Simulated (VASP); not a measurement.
A run of VASP 6.6.1:

The input POSCAR:

```
Hg
1.0
    1.9458762201      1.1234521594      2.0358534832
   -1.9458762201      1.1234521594      2.0358534832
    0.0000000000     -2.2469043190      2.0358534831
Hg
1
Direct
    0.0000000000      0.0000000000      0.0000000000
```

File INCAR.step1:

```
PREC     = Accurate       # precision mode
ENCUT    = 520            # plane-wave cutoff, eV
ISMEAR   = -1             # smearing method
SIGMA    = 0.05           # smearing width, eV
LREAL    = False          # projectors in reciprocal space
LASPH    = True           # aspherical terms in the spheres
NELM     = 80             # most SCF steps
NBANDS   = 12             # bands
GGA      = PE             # functional
ALGO     = Normal         # electronic algorithm
EDIFF    = 1E-4           # SCF threshold, eV
LWAVE    = True           # write WAVECAR
LCHARG   = False          # write CHGCAR
```

File INCAR.step2:

```
PREC     = Accurate       # precision mode
ENCUT    = 520            # plane-wave cutoff, eV
EDIFF    = 1E-7           # SCF threshold, eV
ISMEAR   = -1             # smearing method
SIGMA    = 0.05           # smearing width, eV
LREAL    = False          # projectors in reciprocal space
LASPH    = True           # aspherical terms in the spheres
NELM     = 80             # most SCF steps
ALGO     = Normal         # electronic algorithm
ISIF     = 2              # what is computed and relaxed
LWAVE    = False          # write WAVECAR
LCHARG   = True           # write CHGCAR
METAGGA  = R2SCAN         # meta-GGA
LMIXTAU  = True         
LELF     = True           # ELF
LVHAR    = True         
NBANDS   = 12             # bands
ISTART   = 1
```

The input KPOINTS:

```
regular mesh
0
Gamma
  18 18 18
```

Potentials or basis: VASP PAW PBE potentials, release 64 (Hg).

Command:

```bash
$ cat potpaw_PBE.64/Hg/POTCAR > POTCAR
$ cp INCAR.step1 INCAR
$ mpirun -np 1 vasp_std > vasp.out
$ cp INCAR.step2 INCAR
$ mpirun -np 1 vasp_std > vasp.out
```

Hardware: 1 thread of Intel(R) Xeon(R) Platinum 8259CL CPU @ 2.50GHz (Skylake/Cascade Lake), on a shared host.

**Question.** How long does it take, and how much memory?

**Answer.** Wall time 5.3 min on 1 thread of Intel(R) Xeon(R) Platinum 8259CL CPU @ 2.50GHz (Skylake/Cascade Lake) (shared host), peak memory 0.29 GiB. Counts: k points 580.
